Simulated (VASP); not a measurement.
# Ti36O (a cell with a defect) in VASP: notebook

Runs on Ti36O (a cell with a defect). Level: PBE. Tasks: single point.

All numbers are computed with VASP 6.6.1; they aren't measurements. Logs are shortened: lines on timing, memory, paths and dates and some standing lists are left out, and cuts for length are marked.

**1. The cell of the first run**

The cell holds a defect, 37 atoms: a = 8.818 Å, b = 8.818 Å, c = 9.297 Å, α = 90.00°, β = 90.00°, γ = 120.00°.

**2. Single point, PBE**

Input file INCAR:

```
SYSTEM = Ti36O
PREC     = Accurate       ! precision mode
ENCUT    = 520            ! plane-wave cutoff, eV
EDIFF    = 1E-6           ! SCF threshold, eV
ISMEAR   = 1              ! smearing method
SIGMA    = 0.1            ! smearing width, eV
LREAL    = Auto         
LASPH    = .True.         ! aspherical terms in the spheres
NELM     = 60             ! most SCF steps
ALGO     = Normal         ! electronic algorithm
ISIF     = 2              ! what is computed and relaxed
LWAVE    = .False.        ! write WAVECAR
LCHARG   = .False.        ! write CHGCAR
GGA      = PE             ! functional
NBANDS   = 243            ! bands
LUSENCCL = .False.
```

Input file KPOINTS:

```
Automatic mesh
0
Gamma
  2 2 2
  0 0 0
```

Input file POSCAR:

```
Ti36O
1.0
    8.8180724721      0.0000000883      0.0000000000
   -4.4090363125      7.6366747291      0.0000000000
    0.0000000000      0.0000000000      9.2970418700
Ti O
36 1
Direct
    0.1085325739      0.2218426543      0.1248373321
    0.2223570176      0.1116346972      0.3698807803
    0.1111953930      0.2215969773      0.6305193727
    0.2208608923      0.1084001915      0.8764833228
    0.1108965875      0.5573226143      0.1254662616
    0.2212756361      0.4439763869      0.3707642541
    0.1088359356      0.5560730811      0.6279382731
    0.2214297826      0.4456362712      0.8751132426
    0.1094222137      0.8859061439      0.1259208958
    0.2211579863      0.7769700742      0.3744528877
    0.1102529851      0.8875393838      0.6274829925
    0.2221795685      0.7780612758      0.8748298253
    0.4464518181      0.2221481549      0.1251146607
    0.5560103684      0.1097881906      0.3733933329
    0.4436342018      0.2221371209      0.6304496911
    0.5570671012      0.1105816212      0.8750380586
    0.4446216303      0.5568980748      0.1255055833
    0.5557347543      0.4448071345      0.3707274604
    0.4443710286      0.5564376235      0.6298524174
    0.5569645782      0.4458765238      0.8751928858
    0.4434436412      0.8896476460      0.1253414939
    0.5563264940      0.7803831397      0.3720729803
    0.4457384123      0.8891536789      0.6269339840
    0.5562681815      0.7795036344      0.8758617063
    0.7774619317      0.2220019311      0.1261806637
    0.8867905404      0.1099292681      0.3732494186
    0.7775029457      0.2219984083      0.6264886349
    0.8860287653      0.1101707028      0.8749485254
    0.7793922848      0.5575601780      0.1251918709
    0.8892145085      0.4461682949      0.3735101539
    0.7800063464      0.5563021571      0.6281209370
    0.8882627499      0.4435985344      0.8759827151
    0.7788376602      0.8893362523      0.1254010556
    0.8888196101      0.7770746155      0.3744512995
    0.7759447816      0.8890268360      0.6265991904
    0.8890148607      0.7785977077      0.8746970218
    0.3332223865      0.3335730031      0.5003362839
```

Potentials or basis: VASP PAW PBE potentials, release 64 (Ti_sv, O).

On the command line:

```
> cat potpaw_PBE.64/Ti_sv/POTCAR potpaw_PBE.64/O/POTCAR > POTCAR
> mpirun -np 1 vasp_std > vasp.out
```

OUTCAR:

```text
SYSTEM = Ti36O
   PREC = Accurate
   ENCUT = 520
   EDIFF = 1E-6
   ISMEAR = 1
   LREAL = Auto
   LASPH = .True.
   NELM = 60
   ISIF = 2
   GGA = PE

 ion  position               nearest neighbor table
   1  0.109  0.222  0.125-   6 2.85   2 2.85  26 2.86  28 2.88   4 2.88   8 2.88  33 2.92  25 2.92

   2  0.222  0.112  0.370-  37 2.08  13 2.85   9 2.85   1 2.85
   3  0.111  0.222  0.631-  37 2.08   8 2.85  28 2.85   4 2.85
   4  0.221  0.108  0.876-   3 2.85  15 2.85  11 2.86   9 2.87   1 2.88  13 2.88  36 2.92  12 2.92

   5  0.111  0.557  0.125-   6 2.85  10 2.86  30 2.86  32 2.88  12 2.88   8 2.88   9 2.90
   6  0.221  0.444  0.371-  37 2.08   1 2.85  17 2.85   5 2.85
   7  0.109  0.556  0.628-  12 2.85  32 2.86   8 2.86  10 2.90  30 2.90  31 2.90  11 2.92
   8  0.221  0.446  0.875-  19 2.85   3 2.85   7 2.86   5 2.88   1 2.88  17 2.89
   9  0.109  0.886  0.126-   2 2.85  34 2.86  10 2.86   4 2.87  12 2.88  36 2.88  29 2.90   5 2.90
[... 25 lines left out ...]
  29  0.779  0.558  0.125-  18 2.85  34 2.86  30 2.86  32 2.87  36 2.88  20 2.88   9 2.90
  30  0.889  0.446  0.374-  29 2.86   5 2.86  25 2.87   7 2.90  31 2.90  27 2.91  34 2.92
  31  0.780  0.556  0.628-  36 2.85  32 2.86  20 2.86  34 2.90  30 2.90   7 2.90  11 2.92
  32  0.888  0.444  0.876-   7 2.86  31 2.86  27 2.87  29 2.87   5 2.88  25 2.88
  33  0.779  0.889  0.125-  22 2.85  26 2.85  34 2.87  28 2.88  24 2.88  36 2.88   1 2.92
  34  0.889  0.777  0.374-   9 2.86  29 2.86  33 2.87  11 2.90  31 2.90  35 2.91  30 2.92
  35  0.776  0.889  0.627-  28 2.86  24 2.86  36 2.87  26 2.90  22 2.90  34 2.91  23 2.91
  36  0.889  0.779  0.875-  11 2.85  31 2.85  35 2.87  29 2.88  33 2.88   9 2.88   4 2.92
  37  0.333  0.334  0.500-  15 2.08   6 2.08  18 2.08   3 2.08   2 2.08  19 2.08

  LATTYP: Found a hexagonal cell.
 ALAT       =     8.8180724721
 C/A-ratio  =     1.0543167908

  Lattice vectors:

 A1 = (   8.8180724721,   0.0000000883,   0.0000000000)
 A2 = (  -4.4090363125,   7.6366747291,   0.0000000000)
 A3 = (   0.0000000000,   0.0000000000,   9.2970418700)

Analysis of symmetry for initial positions (statically):
=====================================================================
 Subroutine PRICEL returns:
 Original cell was already a primitive cell.

 Routine SETGRP: Setting up the symmetry group for a
 hexagonal supercell.

 Subroutine GETGRP returns: Found  1 space group operations
 (whereof  1 operations were pure point group operations)
 out of a pool of 24 trial point group operations.

The static configuration has the point symmetry C_1 .

Analysis of symmetry for dynamics (positions and initial velocities):
=====================================================================
 Subroutine PRICEL returns:
 Original cell was already a primitive cell.

 Routine SETGRP: Setting up the symmetry group for a
 hexagonal supercell.

 Subroutine GETGRP returns: Found  1 space group operations
 (whereof  1 operations were pure point group operations)
 out of a pool of 24 trial point group operations.

The dynamic configuration has the point symmetry C_1 .

 Subroutine INISYM returns: Found  1 space group operations
 (whereof  1 operations are pure point group operations),
 and found     1 'primitive' translations

----------------------------------------------------------------------------------------

                                     Primitive cell

  volume of cell :     626.0698

  direct lattice vectors                    reciprocal lattice vectors
     8.818072472  0.000000088  0.000000000     0.113403467  0.065473524 -0.000000000
    -4.409036312  7.636674729  0.000000000    -0.000000001  0.130947046  0.000000000
     0.000000000  0.000000000  9.297041870     0.000000000 -0.000000000  0.107561095

  length of vectors
     8.818072472  8.818072472  9.297041870     0.130947046  0.130947046  0.107561095

  position of ions in fractional coordinates (direct lattice)
     0.108532574  0.221842654  0.124837332
     0.222357018  0.111634697  0.369880780
     0.111195393  0.221596977  0.630519373
     0.220860892  0.108400192  0.876483323
     0.110896588  0.557322614  0.125466262
     0.221275636  0.443976387  0.370764254
[... 29 lines left out ...]
     0.889014861  0.778597708  0.874697022
     0.333222386  0.333573003  0.500336284

  ion indices of the primitive-cell ions
   primitive index   ion index
                 1           1
                 2           2
                 3           3
                 4           4
                 5           5
                 6           6
[... 29 lines left out ...]
                36          36
                37          37

----------------------------------------------------------------------------------------

 KPOINTS: Automatic mesh

Automatic generation of k-mesh.
 Grid dimensions read from file:
 generate k-points for:    2    2    2

 Generating k-lattice:

  Cartesian coordinates                     Fractional coordinates (reciprocal lattice)
     0.056701734  0.032736762 -0.000000000     0.500000000 -0.000000000  0.000000000
    -0.000000001  0.065473523  0.000000000    -0.000000000  0.500000000  0.000000000
     0.000000000 -0.000000000  0.053780547     0.000000000  0.000000000  0.500000000

  Length of vectors
     0.065473523  0.065473523  0.053780547

  Shift w.r.t. Gamma in fractional coordinates (k-lattice)
     0.000000000  0.000000000  0.000000000

 Subroutine IBZKPT returns following result:
 ===========================================

 Found      8 irreducible k-points:

 Following reciprocal coordinates:
            Coordinates               Weight
  0.000000  0.000000  0.000000      1.000000
  0.500000  0.000000  0.000000      1.000000
  0.000000  0.500000  0.000000      1.000000
  0.500000  0.500000  0.000000      1.000000
  0.000000  0.000000  0.500000      1.000000
  0.500000  0.000000  0.500000      1.000000
  0.000000  0.500000  0.500000      1.000000
  0.500000  0.500000  0.500000      1.000000
   k-points           NKPTS =      8   k-points in BZ     NKDIM =      8   number of bands    NBANDS=    243
   number of dos      NEDOS =    301   number of ions     NIONS =     37
   total plane-waves  NPLWV = 343000
   dimension x,y,z NGX =    70 NGY =   70 NGZ =   70
   dimension x,y,z NGXF=   140 NGYF=  140 NGZF=  140
   ions per type =              36   1
   NGX,Y,Z   is equivalent  to a cutoff of  13.20, 13.20, 12.52 a.u.
   NGXF,Y,Z  is equivalent  to a cutoff of  26.39, 26.39, 25.03 a.u.
 SYSTEM =  Ti36O
   PREC   = accura    normal or accurate (medium, high low for compatibility)
   ISTART =      0    job   : 0-new  1-cont  2-samecut
   ICHARG =      2    charge: 1-file 2-atom 10-const
   ISPIN  =      1    spin polarized calculation?
   LNONCOLLINEAR =      F non collinear calculations
   LSORBIT =      F    spin-orbit coupling
   LASPH  =      T    aspherical Exc in radial PAW
   ENCUT  =  520.0 eV  38.22 Ry    6.18 a.u.  16.40 16.40 17.29*2*pi/ulx,y,z
   NELM   =     60;   NELMIN=  2; NELMDL= -5     # of ELM steps
   EDIFF  = 0.1E-05   stopping-criterion for ELM
   LREAL  =      T    real-space projection
   EDIFFG = 0.1E-04   stopping-criterion for IOM
   NSW    =      0    number of steps for IOM
   IBRION =     -1    ionic relax: 0-MD 1-quasi-New 2-CG
   NFREE  =      0    steps in history (QN), initial steepest desc. (CG)
   ISIF   =      2    stress and relaxation
   ISYM   =      2    0-nonsym 1-usesym 2-fastsym
   POTIM  = 0.5000    time-step for ionic-motion
   TEBEG  =    0.0;   TEEND  =   0.0 temperature during run
   PSTRESS=    0.0 pullay stress
   NELECT =     438.0000    total number of electrons
   NUPDOWN=      -1.0000    fix difference up-down
   EMIN   =  10.00;   EMAX   =-10.00  energy-range for DOS
   EFERMI =   0.00;   METHOD = LEGACY
   ISMEAR =     1;   SIGMA  =   0.10  broadening in eV -4-tet -1-fermi 0-gaus
   EFERMI_NEDOS =   21; number of points for ismear=-14 and -15
   IALGO  =     38    algorithm
   IMIX   =      4    mixing-type and parameters
     AMIX     =   0.40;   BMIX     =  1.00
     AMIX_MAG =   1.60;   BMIX_MAG =  1.00
  volume/ion in A,a.u.               =      16.92       114.19
  Fermi-wavevector in a.u.,A,eV,Ry     =   1.453311  2.746360 28.737048  2.112113
  Thomas-Fermi vector in A             =   2.570592
   LORBIT       =      0    0 simple, 1 ext, 2 COOP (PROOUT), +10 PAW based schemes
   GGA     = PE    functional components
   LHFCALC =     F    Hartree Fock is set to
   AEXX    =    0.0000 exact exchange contribution
   IVDW    =     0    specifies the selected vdW correction
   LEPSILON=     F    determine dielectric tensor
   LRPA    =     F    only Hartree local field effects (RPA)
 non-spin polarized calculation
 Methfessel and Paxton  Order N= 1 SIGMA  =   0.10
  energy-cutoff  :      520.00
  volume of cell :      626.07
 maximum number of plane-waves:     16954
 NGX is ok and might be reduce to    70

 number of electron     438.0000041 magnetization

 Free energy of the ion-electron system (eV)
  ---------------------------------------------------
  ext. energy  EPLUGINS =         0.00000000
  ---------------------------------------------------
  free energy    TOTEN  =      -292.40257569 eV

  energy without entropy =     -292.41246215  energy(sigma->0) =     -292.40587118

 E-fermi :   8.4936     XC(G=0): -11.5491

 val. band max:        8.4698781102   @ k =   0.5000   0.5000   0.5000
 cond. band min:       8.5131355511   @ k =   0.0000   0.5000   0.5000
 fundamental gap:      0.0432574409
 Fermi energy:         8.4936317103

 k-point     1 :       0.0000    0.0000    0.0000
  band No.  band energies     occupation
      1     -48.4620      2.00000
      2     -48.4121      2.00000
      3     -48.4043      2.00000
      4     -48.4035      2.00000
      5     -48.3878      2.00000
      6     -48.3827      2.00000
[... 1861 lines left out ...]
    230       8.7755     -0.00050
    231       8.8452     -0.00001
 [bands above 231 left out]

------------------------ aborting loop because EDIFF is reached ----------------------------------------

  FORCE on cell =-STRESS in cart. coord.  units (eV):
  Direction    XX          YY          ZZ          XY          YZ          ZX
  --------------------------------------------------------------------------------------
  -------------------------------------------------------------------------------------
  Total       -0.1038502     -0.0675551      4.9539356     -0.0234851     -0.0003864     -0.0301109
  in kB       -0.2657635     -0.1728806     12.6776335     -0.0601009     -0.0009887     -0.0770569
  external PRESSURE =       4.0796631 kB  Pullay stress =       0.0000000 kB

 VOLUME and BASIS-vectors are now :
 -----------------------------------------------------------------------------
  energy-cutoff  :      520.00
  volume of cell :      626.07
      direct lattice vectors                 reciprocal lattice vectors
     8.818072472  0.000000088  0.000000000     0.113403467  0.065473524 -0.000000000
    -4.409036312  7.636674729  0.000000000    -0.000000001  0.130947046  0.000000000
     0.000000000  0.000000000  9.297041870     0.000000000 -0.000000000  0.107561095

 POSITION                                       TOTAL-FORCE (eV/Angst)
 -----------------------------------------------------------------------------------
     -0.02106      1.69414      1.16062        -0.002545      0.005370     -0.005835
      1.46856      0.85252      3.43880         0.004467     -0.032362     -0.025564
      0.00350      1.69226      5.86197        -0.040346     -0.011487      0.024580
      1.46963      0.82782      8.14870         0.001916     -0.001666     -0.001567
     -1.47936      4.25609      1.16647        -0.009506      0.001210     -0.006604
     -0.00628      3.39050      3.44701        -0.039917      0.022817     -0.023701
[... 29 lines left out ...]
      4.40653      5.94590      8.13209        -0.003401     -0.008113     -0.010356
      1.46764      2.54739      4.65165         0.002332      0.005818      0.001975
 -----------------------------------------------------------------------------------
    total drift:                               -0.020825     -0.046760     -0.014499

  FREE ENERGIE OF THE ION-ELECTRON SYSTEM (eV)
  ---------------------------------------------------
  free  energy   TOTEN  =      -292.4025756875 eV

  energy  without entropy=     -292.4124621547  energy(sigma->0) =     -292.40587118
```

Wall time 8.4 min (1 × NVIDIA H100 80GB with 1 thread of Intel Xeon Platinum 8481C at 2.70GHz (Sapphire Rapids), shared host); peak memory 2 GiB.

What came out:

```
Free energy            : -292.4026 eV
Pressure               : 0.4 GPa
Largest force          : 0.052 eV/Å
Band gap on the k mesh : zero (bands 219 and 220 overlap by 0.16 eV)
```

Forces in eV/Å, atoms in the order of the input:
```
Ti  -0.003  0.005 -0.006
Ti   0.004 -0.032 -0.026
Ti  -0.040 -0.011  0.025
Ti   0.002 -0.002 -0.002
Ti  -0.010  0.001 -0.007
Ti  -0.040  0.023 -0.024
Ti   0.003  0.011 -0.001
Ti  -0.009 -0.004  0.003
Ti   0.003 -0.004  0.001
Ti   0.000 -0.001 -0.001
Ti   0.008 -0.013 -0.012
Ti  -0.007  0.010 -0.002
Ti  -0.002 -0.017  0.003
Ti   0.001  0.001  0.000
Ti   0.038 -0.018  0.021
Ti   0.005 -0.003 -0.002
Ti  -0.001 -0.005 -0.007
Ti   0.028  0.015 -0.023
Ti   0.020  0.027  0.031
Ti  -0.001  0.002  0.011
Ti   0.006 -0.008 -0.006
Ti   0.002  0.023  0.005
Ti  -0.005  0.008  0.001
Ti  -0.004  0.011 -0.007
Ti  -0.003  0.006  0.000
Ti  -0.012  0.002  0.005
Ti  -0.004 -0.004 -0.006
Ti  -0.004  0.002  0.000
Ti   0.012 -0.003  0.000
Ti   0.005  0.001  0.003
Ti   0.017  0.004  0.002
Ti  -0.005 -0.005  0.003
Ti  -0.012 -0.008  0.019
Ti   0.003 -0.014 -0.001
Ti   0.003  0.002  0.005
Ti  -0.003 -0.008 -0.010
O    0.002  0.006  0.002
```

Stress tensor (GPa, compression positive):
```
-0.03 -0.01 -0.01
-0.01 -0.02  0.00
-0.01  0.00  1.27
```

Caveat: the k points lie up to 0.41 Å⁻¹ apart.

(Continued in part 2 of 2.)

The gap in the log of VASP goes by the Fermi energy; the results here count the filled bands.